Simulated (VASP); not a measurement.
# CdSiN2 (P3m1) in VASP: further runs

Aim: see how the results for CdSiN2 move with the level of theory and the settings. Levels: HSE06, PBE. Tasks: single point.

Program: VASP 6.6.1. These are calculated values, not measurements. Logs are shortened: lines on timing, memory, paths and dates and some standing lists are left out, and cuts for length are marked.

## Step 1: The cell of the first run

It takes space group P3m1 (No. 156, trigonal). The conventional cell has a = 2.966 Å, b = 2.966 Å, c = 5.465 Å, α = 90.00°, β = 90.00°, γ = 120.00°. Cd (site symmetry 3m) has 4 N at 2.07 to 2.11 Å within 2.7 Å. Within 2.1 Å of Si (site symmetry 3m) lie 4 N at 1.58 to 1.82 Å. N (site symmetry 3m) has 3 Si at 1.82 Å and 1 Cd at 2.11 Å within 2.4 Å. N (site symmetry 3m) has 1 Si at 1.58 Å and 3 Cd at 2.07 Å within 2.1 Å.

## Step 2: Single point, HSE06 (strain -4.9%)

POSCAR

```
CdSiN2
1.0
    2.9655094414      0.0000000000      0.0000000000
   -1.4827547207      2.5682065114      0.0000000000
    0.0000000000      0.0000000000      5.4648269519
Cd Si N
1 1 2
Direct
    0.3333333333      0.6666666667      0.0196523989
    0.6666666667      0.3333333333      0.5179358365
    0.3333333333      0.6666666667      0.4062201431
    0.6666666667      0.3333333333      0.8061916215
```

INCAR.step1

```
SYSTEM = CdSiN2
  ALGO = Normal
  EDIFF = 1E-5
  ENCUT = 520
  GGA = PE
  ISIF = 2
  ISMEAR = 0
  LASPH = .TRUE.
  LREAL = .FALSE.
  LWAVE = .TRUE.
  NBANDS = 21
  NELM = 100
  PREC = Accurate
  SIGMA = 0.01
```

INCAR.step2

```
SYSTEM = CdSiN2
  ALGO = Normal
  EDIFF = 1E-7
  ENCUT = 520
  GGA = PE
  HFSCREEN = 0.2079
  ISIF = 2
  ISMEAR = 0
  ISTART = 1
  LASPH = .TRUE.
  LCHARG = .TRUE.
  LELF = .TRUE.
  LHFCALC = .TRUE.
  LREAL = .FALSE.
  LVHAR = .TRUE.
  LWAVE = .FALSE.
  NBANDS = 21
  NELM = 100
  PREC = Accurate
  PRECFOCK = Normal
  SIGMA = 0.01
```

KPOINTS

```
k-points
0
G
  6 6 4
  0 0 0
```

Potentials or basis: VASP PAW PBE potentials, release 64 (Cd, Si, N).

On the command line:

```console
$ cat potpaw_PBE.64/Cd/POTCAR potpaw_PBE.64/Si/POTCAR potpaw_PBE.64/N/POTCAR > POTCAR
$ cp INCAR.step1 INCAR
$ mpirun -np 1 vasp_std > vasp.out
$ cp INCAR.step2 INCAR
$ mpirun -np 1 vasp_std > vasp.out
```

OUTCAR:

```text
SYSTEM = CdSiN2
   EDIFF = 1E-7
   ENCUT = 520
   GGA = PE
   HFSCREEN = 0.2079
   ISIF = 2
   ISMEAR = 0
   ISTART = 1
   LASPH = .TRUE.
   LHFCALC = .TRUE.
   LREAL = .FALSE.
   NELM = 100
   PREC = Accurate
   PRECFOCK = Normal

 ion  position               nearest neighbor table
   1  0.333  0.667  0.020-   4 2.07   4 2.07   4 2.07   3 2.11   2 3.22   2 3.22   2 3.22   2 3.23
                             2 3.23   2 3.23
   2  0.667  0.333  0.518-   4 1.58   3 1.82   3 1.82   3 1.82   1 3.22   1 3.22   1 3.22   1 3.23
                             1 3.23   1 3.23
   3  0.333  0.667  0.406-   2 1.82   2 1.82   2 1.82   1 2.11
   4  0.667  0.333  0.806-   2 1.58   1 2.07   1 2.07   1 2.07

  LATTYP: Found a hexagonal cell.
 ALAT       =     2.9655094414
 C/A-ratio  =     1.8427953307

  Lattice vectors:

 A1 = (   2.9655094414,   0.0000000000,   0.0000000000)
 A2 = (  -1.4827547207,   2.5682065114,   0.0000000000)
 A3 = (   0.0000000000,   0.0000000000,   5.4648269519)

Analysis of symmetry for initial positions (statically):
=====================================================================
 Subroutine PRICEL returns:
 Original cell was already a primitive cell.

 Routine SETGRP: Setting up the symmetry group for a
 hexagonal supercell.

 Subroutine GETGRP returns: Found  6 space group operations
 (whereof  6 operations were pure point group operations)
 out of a pool of 24 trial point group operations.

The static configuration has the point symmetry C_3v.

Analysis of symmetry for dynamics (positions and initial velocities):
=====================================================================
 Subroutine PRICEL returns:
 Original cell was already a primitive cell.

 Routine SETGRP: Setting up the symmetry group for a
 hexagonal supercell.

 Subroutine GETGRP returns: Found  6 space group operations
 (whereof  6 operations were pure point group operations)
 out of a pool of 24 trial point group operations.

The dynamic configuration has the point symmetry C_3v.

 Subroutine INISYM returns: Found  6 space group operations
 (whereof  6 operations are pure point group operations),
 and found     1 'primitive' translations

----------------------------------------------------------------------------------------

                                     Primitive cell

  volume of cell :      41.6203

  direct lattice vectors                    reciprocal lattice vectors
     2.965509441  0.000000000  0.000000000     0.337210189  0.194688394  0.000000000
    -1.482754721  2.568206511  0.000000000     0.000000000  0.389376787  0.000000000
     0.000000000  0.000000000  5.464826952     0.000000000  0.000000000  0.182988411

  length of vectors
     2.965509441  2.965509441  5.464826952     0.389376787  0.389376787  0.182988411

  position of ions in fractional coordinates (direct lattice)
     0.333333333  0.666666667  0.019652399
     0.666666667  0.333333333  0.517935837
     0.333333333  0.666666667  0.406220143
     0.666666667  0.333333333  0.806191621

  ion indices of the primitive-cell ions
   primitive index   ion index
                 1           1
                 2           2
                 3           3
                 4           4

----------------------------------------------------------------------------------------

 KPOINTS: k-points

Automatic generation of k-mesh.
 Grid dimensions read from file:
 generate k-points for:    6    6    4

 Generating k-lattice:

  Cartesian coordinates                     Fractional coordinates (reciprocal lattice)
     0.056201698  0.032448066  0.000000000     0.166666667  0.000000000  0.000000000
     0.000000000  0.064896131  0.000000000     0.000000000  0.166666667  0.000000000
     0.000000000  0.000000000  0.045747103     0.000000000  0.000000000  0.250000000

  Length of vectors
     0.064896131  0.064896131  0.045747103

  Shift w.r.t. Gamma in fractional coordinates (k-lattice)
     0.000000000  0.000000000  0.000000000

 Subroutine IBZKPT returns following result:
 ===========================================

 Found     24 irreducible k-points:

 Following reciprocal coordinates:
            Coordinates               Weight
  0.000000  0.000000  0.000000      1.000000
  0.166667  0.000000  0.000000      6.000000
  0.333333 -0.000000  0.000000      6.000000
  0.500000 -0.000000  0.000000      3.000000
  0.166667  0.166667  0.000000      6.000000
  0.333333  0.166667  0.000000     12.000000
[... 16 lines left out ...]
  0.333333  0.166667  0.500000     12.000000
  0.333333  0.333333  0.500000      2.000000
   k-points           NKPTS =     24   k-points in BZ     NKDIM =    144   number of bands    NBANDS=     21
   number of dos      NEDOS =    301   number of ions     NIONS =      4
   total plane-waves  NPLWV =  24192
   dimension x,y,z NGX =    24 NGY =   24 NGZ =   42
   dimension x,y,z NGXF=    48 NGYF=   48 NGZF=   84
   ions per type =               1   1   2
[... 97 lines left out ...]
     20      20.3843      0.00000
     21      21.1662      0.00000

 k-point     3 :       0.3333   -0.0000    0.0000
  band No.  band energies     occupation
      1     -13.0717      2.00000
      2      -9.7376      2.00000
      3      -4.1624      2.00000
      4      -3.7495      2.00000
      5      -2.8032      2.00000
      6      -2.7904      2.00000
[... 13 lines left out ...]
     20      20.4210      0.00000
     21      20.6326      0.00000

 k-point     4 :       0.5000   -0.0000    0.0000
  band No.  band energies     occupation
      1     -12.2405      2.00000
      2      -9.7069      2.00000
      3      -5.2372      2.00000
      4      -3.9120      2.00000
      5      -2.8420      2.00000
      6      -2.5935      2.00000
[... 13 lines left out ...]
     20      20.9257      0.00000
     21      21.2758      0.00000

 k-point     5 :       0.1667    0.1667    0.0000
  band No.  band energies     occupation
      1     -13.4056      2.00000
      2      -9.7956      2.00000
      3      -3.6711      2.00000
      4      -3.4008      2.00000
      5      -3.0198      2.00000
      6      -2.8493      2.00000
[... 13 lines left out ...]
     20      19.3858      0.00000
     21      20.8432      0.00000

 k-point     6 :       0.3333    0.1667    0.0000
  band No.  band energies     occupation
      1     -12.3000      2.00000
      2      -9.6584      2.00000
      3      -4.6877      2.00000
      4      -3.6151      2.00000
      5      -3.1131      2.00000
      6      -2.6721      2.00000
[... 13 lines left out ...]
     20      19.7522      0.00000
     21      21.2938      0.00000

 k-point     7 :       0.3333    0.3333    0.0000
  band No.  band energies     occupation
      1     -11.8409      2.00000
      2      -9.6465      2.00000
      3      -4.4599      2.00000
      4      -3.5906      2.00000
      5      -3.0278      2.00000
      6      -3.0222      2.00000
[... 13 lines left out ...]
     20      18.6615      0.00000
     21      20.1366      0.00000
[... 291 lines left out ...]
      1     -12.9841      2.00000
      2      -9.8882      2.00000
      3      -4.3515      2.00000
      4      -3.7016      2.00000
      5      -3.0716      2.00000
      6      -2.8621      2.00000
[... 13 lines left out ...]
     20      19.8562      0.00000
     21      20.1672      0.00000

 k-point    21 :       0.5000   -0.0000    0.5000
  band No.  band energies     occupation
      1     -12.1734      2.00000
      2      -9.7883      2.00000
      3      -5.1141      2.00000
      4      -3.7059      2.00000
      5      -3.1897      2.00000
      6      -2.9345      2.00000
[... 13 lines left out ...]
     20      19.9634      0.00000
     21      20.4636      0.00000

 k-point    22 :       0.1667    0.1667    0.5000
  band No.  band energies     occupation
      1     -13.3099      2.00000
      2      -9.9860      2.00000
      3      -4.1399      2.00000
      4      -3.3803      2.00000
      5      -3.1985      2.00000
      6      -2.8671      2.00000
[... 13 lines left out ...]
     20      19.2806      0.00000
     21      20.3641      0.00000

 k-point    23 :       0.3333    0.1667    0.5000
  band No.  band energies     occupation
      1     -12.2353      2.00000
      2      -9.7273      2.00000
      3      -4.6485      2.00000
      4      -3.6230      2.00000
      5      -3.2162      2.00000
      6      -3.0044      2.00000
[... 13 lines left out ...]
     20      19.8479      0.00000
     21      20.6458      0.00000

 k-point    24 :       0.3333    0.3333    0.5000
  band No.  band energies     occupation
      1     -11.7961      2.00000
      2      -9.6615      2.00000
      3      -4.3934      2.00000
      4      -4.0651      2.00000
      5      -3.1562      2.00000
      6      -2.7345      2.00000
[... 13 lines left out ...]
     20      19.9923      0.00000
     21      21.1168      0.00000

------------------------ aborting loop because EDIFF is reached ----------------------------------------

  FORCE on cell =-STRESS in cart. coord.  units (eV):
  Direction    XX          YY          ZZ          XY          YZ          ZX
  --------------------------------------------------------------------------------------
  -------------------------------------------------------------------------------------
  Total        8.0428220      8.0428220     10.5531536      0.0000000     -0.0000000      0.0000000
  in kB      309.6088555    309.6088555    406.2441996      0.0000000     -0.0000000      0.0000000
  external PRESSURE =     341.8206369 kB  Pullay stress =       0.0000000 kB

 VOLUME and BASIS-vectors are now :
 -----------------------------------------------------------------------------
  energy-cutoff  :      520.00
  volume of cell :       41.62
      direct lattice vectors                 reciprocal lattice vectors
     2.965509441  0.000000000  0.000000000     0.337210189  0.194688394  0.000000000
    -1.482754721  2.568206511  0.000000000     0.000000000  0.389376787  0.000000000
     0.000000000  0.000000000  5.464826952     0.000000000  0.000000000  0.182988411

 POSITION                                       TOTAL-FORCE (eV/Angst)
 -----------------------------------------------------------------------------------
     -0.00000      1.71214      0.10740         0.000000      0.000000     -0.030079
      1.48275      0.85607      2.83043         0.000000     -0.000000      0.204015
     -0.00000      1.71214      2.21992        -0.000000     -0.000000     -0.006832
      1.48275      0.85607      4.40570        -0.000000     -0.000000     -0.167104
 -----------------------------------------------------------------------------------
    total drift:                                0.000000     -0.000000      0.000123

  FREE ENERGIE OF THE ION-ELECTRON SYSTEM (eV)
  ---------------------------------------------------
  free  energy   TOTEN  =       -27.4605410725 eV

  energy  without entropy=      -27.4605410725  energy(sigma->0) =      -27.46054107
```

It took 53 min on 1 thread of Intel Xeon 6975P-C (Granite Rapids), shared host; peak memory 0.29 GiB.

Results:

| Property | Result |
| --- | --- |
| Free energy | -27.4605 eV |
| Pressure | 34.2 GPa |
| Largest force | 0.204 eV/Å |
| Band gap on the k mesh | 1.29 eV |

Forces on the atoms (eV/Å):
```
Cd   0.000  0.000 -0.030
Si   0.000  0.000  0.204
N    0.000  0.000 -0.007
N    0.000  0.000 -0.167
```

Stress tensor (GPa, compression positive):
```
30.96  0.00  0.00
 0.00 30.96  0.00
 0.00  0.00 40.62
```

Caveat: the cell differs from its parent crystal (strain -4.9%); the stress differs along the axes, from 31 to 41 GPa; the PAW data sets were made with another functional, which shifts forces and pressure a little.

## Step 3: Single point, PBE (strain -4.9%)

INCAR

```
ALGO = Normal ; EDIFF = 1E-6
ENCUT = 520 ; GGA = PE
ISIF = 2 ; ISMEAR = -1
LASPH = True ; LCHARG = False
LREAL = False ; LWAVE = False
NBANDS = 21 ; NELM = 100
PREC = Accurate ; SIGMA = 0.02
```

KPOINTS

```
k-points
0
Gamma
  12 12 4
```

POSCAR is that of step 2.

Potentials or basis: VASP PAW PBE potentials, release 64 (Cd, Si, N).

On the command line:

```console
$ cat potpaw_PBE.64/Cd/POTCAR potpaw_PBE.64/Si/POTCAR potpaw_PBE.64/N/POTCAR > POTCAR
$ mpirun -np 1 vasp_std > vasp.out
```

Wall time 22 s (1 thread of Intel Xeon 6975P-C (Granite Rapids), shared host); peak memory 0.2 GiB.

Results (log left out):

* Free energy: -22.2072 eV
* Pressure: 40.2 GPa
* Largest force: 0.322 eV/Å
* Band gap on the k mesh: 0.20 eV

Forces in eV/Å, atoms in the order of the input:
```
Cd   0.000  0.000  0.312
Si   0.000  0.000 -0.322
N    0.000  0.000 -0.031
N    0.000  0.000  0.041
```

Stress tensor (GPa, compression positive):
```
35.66  0.00  0.00
 0.00 35.66  0.00
 0.00  0.00 49.41
```

Levels at points of the mesh, in eV from the valence-band top:
```csv
k point,band 10,band 11,band 12,band 13,band 14,band 15,band 16,band 17
"(0.00, 0.00, 0.00)",-5.11,-3.21,0.00,0.00,0.20,3.25,6.64,6.64
"(0.50, 0.00, 0.00)",-5.95,-4.70,-4.09,-0.75,1.17,4.31,5.25,7.85
"(0.00, 0.00, 0.50)",-5.01,-5.01,-0.12,-0.12,1.69,2.89,6.72,6.72
"(0.50, 0.00, 0.50)",-5.68,-3.98,-3.72,-1.13,1.17,3.19,5.36,7.22
```

Caveat: the cell differs from its parent crystal (strain -4.9%); the stress differs along the axes, from 36 to 49 GPa; semilocal functionals underestimate gaps, and a narrow one can read as zero.

## Step 4: Single point, HSE06 (uniaxial z strain -3.1%)

POSCAR

```
CdSiN2
1.0
    3.1173230751      0.0000000000      0.0000000000
   -1.5586615375      2.6996809749      0.0000000000
    0.0000000000      0.0000000000      5.5647827902
Cd Si N
1 1 2
Direct
    0.3333333333      0.6666666667      0.0115912904
    0.6666666667      0.3333333333      0.5202445525
    0.3333333333      0.6666666667      0.4092048392
    0.6666666667      0.3333333333      0.8089593179
```

INCAR.step1

```
ALGO = Normal
EDIFF = 1E-5
ENCUT = 520
GGA = PE
ISIF = 2
ISMEAR = -1
LASPH = True
LREAL = False
LWAVE = True
NBANDS = 21
NELM = 100
PREC = Accurate
SIGMA = 0.02
```

INCAR.step2

```
ALGO = Normal
EDIFF = 1E-6
ENCUT = 520
GGA = PE
HFSCREEN = 0.2079
ISIF = 2
ISMEAR = -1
ISTART = 1
LASPH = True
LCHARG = True
LELF = True
LHFCALC = True
LREAL = False
LVHAR = True
LWAVE = False
NBANDS = 21
NELM = 100
PREC = Accurate
PRECFOCK = Normal
SIGMA = 0.02
```

KPOINTS

```
k-points
0
Gamma
  6 6 4
```

On the command line:

```console
$ cat potpaw_PBE.64/Cd/POTCAR potpaw_PBE.64/Si/POTCAR potpaw_PBE.64/N/POTCAR > POTCAR
$ cp INCAR.step1 INCAR
$ mpirun -np 1 vasp_std > vasp.out
$ cp INCAR.step2 INCAR
$ mpirun -np 1 vasp_std > vasp.out
```

It took 40 min on 1 thread of Intel Xeon 6975P-C (Granite Rapids), shared host; peak memory 0.3 GiB.

It converged, with:

```
Free energy            : -28.0323 eV
Pressure               : 6.6 GPa
Largest force          : 0.206 eV/Å
Band gap on the k mesh : 0.89 eV
```

Forces on the atoms (eV/Å):
```
Cd   0.000  0.000 -0.075
Si   0.000  0.000  0.206
N    0.000  0.000 -0.016
N    0.000  0.000 -0.115
```

Stress tensor (GPa, compression positive):
```
 3.58  0.00  0.00
 0.00  3.58  0.00
 0.00  0.00 12.70
```

Levels at points of the mesh, in eV from the valence-band top:
```tsv
k point	band 11	band 12	band 13	band 14	band 15	band 16
(0.00, 0.00, 0.00)	-2.81	0.00	0.00	0.89	4.11	7.59
(0.50, 0.00, 0.00)	-4.44	-3.89	-0.74	2.42	5.47	6.53
(0.00, 0.00, 0.50)	-4.61	-0.13	-0.13	2.20	4.04	7.62
(0.50, 0.00, 0.50)	-3.85	-3.17	-1.10	2.31	4.49	6.47
```

Caveat: the cell differs from its parent crystal (uniaxial z strain -3.1%); the stress differs along the axes, from 4 to 13 GPa; the PAW data sets were made with another functional, which shifts forces and pressure a little.

## Step 5: The runs side by side

| level | cell | k mesh | smearing | grid for exact exchange (PRECFOCK) | share of exact exchange | screening parameter | gap on the mesh (eV) | pressure (GPa) | largest force (eV/Å) |
| --- | --- | --- | --- | --- | --- | --- | --- | --- | --- |
| HSE06 | a = 2.966, b = 2.966, c = 5.465 Å, angles 90.0, 90.0, 120.0°, 4 atoms, strain -4.9% | 6 × 6 × 4 | gaussian 0.01 eV | Normal | 0.25 | 0.2079 1/Å | 1.29 | 34.2 | 0.20 |
| PBE | a = 2.966, b = 2.966, c = 5.465 Å, angles 90.0, 90.0, 120.0°, 4 atoms, strain -4.9% | 12 × 12 × 4 | fermi-dirac 0.02 eV | - | - | - | 0.20 | 40.2 | 0.32 |
| HSE06 | a = 3.117, b = 3.117, c = 5.565 Å, angles 90.0, 90.0, 120.0°, 4 atoms, uniaxial z strain -3.1% | 6 × 6 × 4 | fermi-dirac 0.02 eV | Normal | 0.25 | 0.2079 1/Å | 0.89 | 6.6 | 0.21 |

Alike in all rows: task single point; potentials or basis VASP PAW PBE potentials, release 64 (Cd, Si, N); no spin polarisation; cutoff (eV) 520.

Caveats: the PAW data sets were made with another functional, which shifts forces and pressure a little (at least some runs); the stress differs along the axes, from 31 to 41 GPa (at least some runs); the stress differs along the axes, from 36 to 49 GPa (at least some runs); semilocal functionals underestimate gaps, and a narrow one can read as zero (at least some runs); the stress differs along the axes, from 4 to 13 GPa (at least some runs).

Total energies depend on the potentials used, so only differences within one code and one set of settings carry meaning.
